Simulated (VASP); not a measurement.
# KSi2 in VASP: single point with PBE

Aim: the single point of KSi2 with PBE.

Program: VASP 6.6.1. These are calculated values, not measurements. Logs are shortened: lines on timing, memory, paths and dates and some standing lists are left out, and cuts for length are marked.

### 1 The cell of the first run

The cell holds a sheet with vacuum, 3 atoms: a = 4.880 Å, b = 4.880 Å, c = 28.410 Å, α = 90.00°, β = 90.00°, γ = 90.00°.

The cell was generated, and may not be a known phase.

### 2 Single point, PBE

The input, INCAR:

```
SYSTEM = KSi2
ALGO     = Normal         ! electronic algorithm
DIPOL    = 0.5 0.5 0.299
EDIFF    = 1E-6           ! SCF threshold, eV
ENCUT    = 400            ! plane-wave cutoff, eV
GGA      = PE             ! functional
GGA_COMPAT= .FALSE.      
IDIPOL   = 3            
ISIF     = 2              ! what is computed and relaxed
ISMEAR   = 0              ! smearing method
LASPH    = .TRUE.         ! aspherical terms in the spheres
LCHARG   = .TRUE.         ! write CHGCAR
LDIPOL   = .TRUE.       
LELF     = .TRUE.         ! ELF
LREAL    = .FALSE.        ! projectors in reciprocal space
LVACPOTAV= .TRUE.       
LVHAR    = .TRUE.       
LWAVE    = .FALSE.        ! write WAVECAR
NBANDS   = 16             ! bands
NELM     = 120            ! most SCF steps
NELMDL   = -8           
PREC     = Accurate       ! precision mode
SIGMA    = 0.1            ! smearing width, eV
```

The input, KPOINTS:

```
k-points
0
G
  10 10 1
  0 0 0
```

The input, POSCAR:

```
KSi2
1.0
    4.8803227556      0.0000000000      0.0000000000
    0.0000000000      4.8803227556      0.0000000000
    0.0000000000      0.0000000000     28.4102803200
K Si
1 2
Direct
    0.0000000000      0.0000000000      0.2991874738
    0.5000000000      0.5000000000      0.3371011536
    0.5000000000      0.5000000000      0.2612737940
```

Potentials or basis: VASP PAW PBE potentials, release 64 (K_sv, Si).

The run is started by

```
$ cat potpaw_PBE.64/K_sv/POTCAR potpaw_PBE.64/Si/POTCAR > POTCAR
$ mpirun -np 1 vasp_std > vasp.out
```

OUTCAR:

```text
SYSTEM = KSi2
   EDIFF = 1E-6
   ENCUT = 400
   GGA = PE
   ISIF = 2
   ISMEAR = 0
   LASPH = .TRUE.
   LREAL = .FALSE.
   NELM = 120
   NELMDL = -8
   PREC = Accurate

 ion  position               nearest neighbor table
   1  0.000  0.000  0.299-
   2  0.500  0.500  0.337-   3 2.15
   3  0.500  0.500  0.261-   2 2.15

  LATTYP: Found a simple tetragonal cell.
 ALAT       =     4.8803227556
 C/A-ratio  =     5.8213937362

  Lattice vectors:

 A1 = (   4.8803227556,   0.0000000000,   0.0000000000)
 A2 = (   0.0000000000,   4.8803227556,   0.0000000000)
 A3 = (   0.0000000000,   0.0000000000,  28.4102803200)

Analysis of symmetry for initial positions (statically):
=====================================================================
 Subroutine PRICEL returns:
 Original cell was already a primitive cell.

 Routine SETGRP: Setting up the symmetry group for a
 simple tetragonal supercell.

 Subroutine GETGRP returns: Found 16 space group operations
 (whereof  8 operations were pure point group operations)
 out of a pool of 16 trial point group operations.

The static configuration has the point symmetry C_4v.
 The point group associated with its full space group is D_4h.

Analysis of symmetry for dynamics (positions and initial velocities):
=====================================================================
 Subroutine PRICEL returns:
 Original cell was already a primitive cell.

 Routine SETGRP: Setting up the symmetry group for a
 simple tetragonal supercell.

 Subroutine GETGRP returns: Found 16 space group operations
 (whereof  8 operations were pure point group operations)
 out of a pool of 16 trial point group operations.

The dynamic configuration has the point symmetry C_4v.
 The point group associated with its full space group is D_4h.

 Subroutine INISYM returns: Found 16 space group operations
 (whereof  8 operations are pure point group operations),
 and found     1 'primitive' translations

----------------------------------------------------------------------------------------

                                     Primitive cell

  volume of cell :     676.6633

  direct lattice vectors                    reciprocal lattice vectors
     4.880322756  0.000000000  0.000000000     0.204904481  0.000000000  0.000000000
     0.000000000  4.880322756  0.000000000     0.000000000  0.204904481  0.000000000
     0.000000000  0.000000000 28.410280320     0.000000000  0.000000000  0.035198526

  length of vectors
     4.880322756  4.880322756 28.410280320     0.204904481  0.204904481  0.035198526

  position of ions in fractional coordinates (direct lattice)
     0.000000000  0.000000000  0.299187474
     0.500000000  0.500000000  0.337101154
     0.500000000  0.500000000  0.261273794

  ion indices of the primitive-cell ions
   primitive index   ion index
                 1           1
                 2           2
                 3           3

----------------------------------------------------------------------------------------

 KPOINTS: k-points

Automatic generation of k-mesh.
 Grid dimensions read from file:
 generate k-points for:   10   10    1

 Generating k-lattice:

  Cartesian coordinates                     Fractional coordinates (reciprocal lattice)
     0.020490448  0.000000000  0.000000000     0.100000000  0.000000000  0.000000000
     0.000000000  0.020490448  0.000000000     0.000000000  0.100000000  0.000000000
     0.000000000  0.000000000  0.035198526     0.000000000  0.000000000  1.000000000

  Length of vectors
     0.020490448  0.020490448  0.035198526

  Shift w.r.t. Gamma in fractional coordinates (k-lattice)
     0.000000000  0.000000000  0.000000000

 Subroutine IBZKPT returns following result:
 ===========================================

 Found     21 irreducible k-points:

 Following reciprocal coordinates:
            Coordinates               Weight
  0.000000  0.000000  0.000000      1.000000
  0.100000  0.000000  0.000000      4.000000
  0.200000  0.000000  0.000000      4.000000
  0.300000  0.000000  0.000000      4.000000
  0.400000  0.000000  0.000000      4.000000
  0.500000  0.000000  0.000000      2.000000
[... 13 lines left out ...]
  0.500000  0.400000  0.000000      4.000000
  0.500000  0.500000  0.000000      1.000000
   k-points           NKPTS =     21   k-points in BZ     NKDIM =     21   number of bands    NBANDS=     16
   number of dos      NEDOS =    301   number of ions     NIONS =      3
   total plane-waves  NPLWV = 196608
   dimension x,y,z NGX =    32 NGY =   32 NGZ =  192
   dimension x,y,z NGXF=    64 NGYF=   64 NGZF=  384
   ions per type =               1   2
   NGX,Y,Z   is equivalent  to a cutoff of  10.90, 10.90, 11.24 a.u.
   NGXF,Y,Z  is equivalent  to a cutoff of  21.80, 21.80, 22.47 a.u.
 SYSTEM =  KSi2
   PREC   = accura    normal or accurate (medium, high low for compatibility)
   ISTART =      0    job   : 0-new  1-cont  2-samecut
   ICHARG =      2    charge: 1-file 2-atom 10-const
   ISPIN  =      1    spin polarized calculation?
   LNONCOLLINEAR =      F non collinear calculations
   LSORBIT =      F    spin-orbit coupling
   LASPH  =      T    aspherical Exc in radial PAW
   ENCUT  =  400.0 eV  29.40 Ry    5.42 a.u.   7.96  7.96 46.33*2*pi/ulx,y,z
   NELM   =    120;   NELMIN=  2; NELMDL= -8     # of ELM steps
   EDIFF  = 0.1E-05   stopping-criterion for ELM
   LREAL  =      F    real-space projection
   EDIFFG = 0.1E-04   stopping-criterion for IOM
   NSW    =      0    number of steps for IOM
   IBRION =     -1    ionic relax: 0-MD 1-quasi-New 2-CG
   NFREE  =      0    steps in history (QN), initial steepest desc. (CG)
   ISIF   =      2    stress and relaxation
   ISYM   =      2    0-nonsym 1-usesym 2-fastsym
   POTIM  = 0.5000    time-step for ionic-motion
   TEBEG  =    0.0;   TEEND  =   0.0 temperature during run
   PSTRESS=    0.0 pullay stress
   NELECT =      17.0000    total number of electrons
   NUPDOWN=      -1.0000    fix difference up-down
   EMIN   =  10.00;   EMAX   =-10.00  energy-range for DOS
   EFERMI =   0.00;   METHOD = LEGACY
   ISMEAR =     0;   SIGMA  =   0.10  broadening in eV -4-tet -1-fermi 0-gaus
   EFERMI_NEDOS =   21; number of points for ismear=-14 and -15
   IALGO  =     38    algorithm
   IMIX   =      4    mixing-type and parameters
     AMIX     =   0.40;   BMIX     =  1.00
     AMIX_MAG =   1.60;   BMIX_MAG =  1.00
  volume/ion in A,a.u.               =     225.55      1522.12
  Fermi-wavevector in a.u.,A,eV,Ry     =   0.479476  0.906078  3.127943  0.229897
  Thomas-Fermi vector in A             =   1.476513
   LORBIT       =      0    0 simple, 1 ext, 2 COOP (PROOUT), +10 PAW based schemes
   GGA     = PE    functional components
   LHFCALC =     F    Hartree Fock is set to
   AEXX    =    0.0000 exact exchange contribution
   IVDW    =     0    specifies the selected vdW correction
   LEPSILON=     F    determine dielectric tensor
   LRPA    =     F    only Hartree local field effects (RPA)
 non-spin polarized calculation
 Gauss-broadening in eV      SIGMA  =   0.10
  energy-cutoff  :      400.00
  volume of cell :      676.66
 maximum number of plane-waves:     12392
 NGX is ok and might be reduce to    32

 dipolmoment           0.000000      0.000000     -0.000030 electrons x Angstroem

 number of electron      16.9999999 magnetization

 dipolmoment           0.000000      0.000000      0.000004 electrons x Angstroem

 Free energy of the ion-electron system (eV)
  ---------------------------------------------------
  ext. energy  EPLUGINS =         0.00000000
  ---------------------------------------------------
  free energy    TOTEN  =        -8.85828710 eV

  energy without entropy =       -8.80674307  energy(sigma->0) =       -8.83251508

 E-fermi :  -3.9676     XC(G=0):  -1.6043

 val. band max:       -3.9766005584   @ k =   0.4000   0.2000   0.0000
 cond. band min:      -3.9588150364   @ k =   0.5000   0.2000   0.0000
 fundamental gap:      0.0177855220
 Fermi energy:        -3.9675628720

 k-point     1 :       0.0000    0.0000    0.0000
  band No.  band energies     occupation
      1     -33.9204      2.00000
      2     -17.4819      2.00000
      3     -17.3773      2.00000
      4     -17.3773      2.00000
      5     -11.8676      2.00000
      6      -7.9626      2.00000
[... 8 lines left out ...]
     15       0.5869      0.00000
     16       1.0198      0.00000

 k-point     2 :       0.1000    0.0000    0.0000
  band No.  band energies     occupation
      1     -33.9203      2.00000
      2     -17.4815      2.00000
      3     -17.3814      2.00000
      4     -17.3768      2.00000
      5     -11.8496      2.00000
      6      -7.9507      2.00000
[... 8 lines left out ...]
     15       0.6405      0.00000
     16       1.0784      0.00000

 k-point     3 :       0.2000    0.0000    0.0000
  band No.  band energies     occupation
      1     -33.9201      2.00000
      2     -17.4805      2.00000
      3     -17.3922      2.00000
      4     -17.3756      2.00000
      5     -11.8016      2.00000
      6      -7.9189      2.00000
[... 8 lines left out ...]
     15       0.9128      0.00000
     16       1.2579      0.00000

 k-point     4 :       0.3000    0.0000    0.0000
  band No.  band energies     occupation
      1     -33.9198      2.00000
      2     -17.4793      2.00000
      3     -17.4055      2.00000
      4     -17.3741      2.00000
      5     -11.7407      2.00000
      6      -7.8782      2.00000
[... 8 lines left out ...]
     15       1.4663      0.00000
     16       1.7190      0.00000

 k-point     5 :       0.4000    0.0000    0.0000
  band No.  band energies     occupation
      1     -33.9196      2.00000
      2     -17.4784      2.00000
      3     -17.4162      2.00000
      4     -17.3728      2.00000
      5     -11.6899      2.00000
      6      -7.8441      2.00000
[... 8 lines left out ...]
     15       1.8081      0.00000
     16       1.9584      0.00000

 k-point     6 :       0.5000    0.0000    0.0000
  band No.  band energies     occupation
      1     -33.9195      2.00000
      2     -17.4780      2.00000
      3     -17.4203      2.00000
      4     -17.3724      2.00000
      5     -11.6701      2.00000
      6      -7.8308      2.00000
[... 8 lines left out ...]
     15       2.0333      0.00000
     16       2.0465      0.00000
[... 210 lines left out ...]
 k-point    18 :       0.5000    0.3000    0.0000
  band No.  band energies     occupation
      1     -33.9190      2.00000
      2     -17.4760      2.00000
      3     -17.4099      2.00000
      4     -17.3934      2.00000
      5     -11.6608      2.00000
      6      -7.7145      2.00000
[... 8 lines left out ...]
     15       1.8764      0.00000
     16       2.1564      0.00000

 k-point    19 :       0.4000    0.4000    0.0000
  band No.  band energies     occupation
      1     -33.9189      2.00000
      2     -17.4756      2.00000
      3     -17.4038      2.00000
      4     -17.4018      2.00000
      5     -11.6604      2.00000
      6      -7.6849      2.00000
[... 8 lines left out ...]
     15       2.0061      0.00000
     16       2.3594      0.00000

 k-point    20 :       0.5000    0.4000    0.0000
  band No.  band energies     occupation
      1     -33.9188      2.00000
      2     -17.4753      2.00000
      3     -17.4060      2.00000
      4     -17.4014      2.00000
      5     -11.6572      2.00000
      6      -7.6667      2.00000
[... 8 lines left out ...]
     15       2.0198      0.00000
     16       2.2660      0.00000

 k-point    21 :       0.5000    0.5000    0.0000
  band No.  band energies     occupation
      1     -33.9187      2.00000
      2     -17.4750      2.00000
      3     -17.4045      2.00000
      4     -17.4045      2.00000
      5     -11.6558      2.00000
      6      -7.6479      2.00000
[... 8 lines left out ...]
     15       2.2692      0.00000
     16       2.2692      0.00000

------------------------ aborting loop because EDIFF is reached ----------------------------------------

 vacuum level on the upper side and lower side of the slab       (xc-potential included)        -0.137        -0.137

  FORCE on cell =-STRESS in cart. coord.  units (eV):
  Direction    XX          YY          ZZ          XY          YZ          ZX
  --------------------------------------------------------------------------------------
  -------------------------------------------------------------------------------------
  Total        0.0352422      0.0352422      0.0116041      0.0000000      0.0000000     -0.0000000
  in kB        0.0834452      0.0834452      0.0274758      0.0000000      0.0000000     -0.0000000
  external PRESSURE =       0.0647888 kB  Pullay stress =       0.0000000 kB

 VOLUME and BASIS-vectors are now :
 -----------------------------------------------------------------------------
  energy-cutoff  :      400.00
  volume of cell :      676.66
      direct lattice vectors                 reciprocal lattice vectors
     4.880322756  0.000000000  0.000000000     0.204904481  0.000000000  0.000000000
     0.000000000  4.880322756  0.000000000     0.000000000  0.204904481  0.000000000
     0.000000000  0.000000000 28.410280320     0.000000000  0.000000000  0.035198526

 POSITION                                       TOTAL-FORCE (eV/Angst)
 -----------------------------------------------------------------------------------
      0.00000      0.00000      8.50000         0.000000     -0.000000      0.000000
      2.44016      2.44016      9.57714        -0.000000     -0.000000      0.008363
      2.44016      2.44016      7.42286        -0.000000      0.000000     -0.008363
 -----------------------------------------------------------------------------------
    total drift:                                0.000000     -0.000000      0.000010

  FREE ENERGIE OF THE ION-ELECTRON SYSTEM (eV)
  ---------------------------------------------------
  free  energy   TOTEN  =        -8.8582870973 eV

  energy  without entropy=       -8.8067430671  energy(sigma->0) =       -8.83251508

 vacuum level on the upper side and lower side of the slab         0.901         0.901
```

Run time: 8.1 min. Hardware: 1 thread of Intel Xeon (Emerald Rapids), shared host; peak memory 0.55 GiB.

Results:

| Item | Value |
| --- | --- |
| Free energy | -8.8583 eV |
| Largest force | 0.008 eV/Å |
| Band gap on the k mesh | zero (an odd number of electrons rules out a gap without spin polarisation) |
| Work function of the upper face | 4.87 eV |
| Work function of the lower face | 4.87 eV |

Forces in eV/Å, atoms in the order of the input:
```
K    0.000  0.000  0.000
Si   0.000  0.000  0.008
Si   0.000  0.000 -0.008
```

Caveat: an odd number of electrons without spin polarisation forces a metal; a magnetic or distorted state may lie lower.
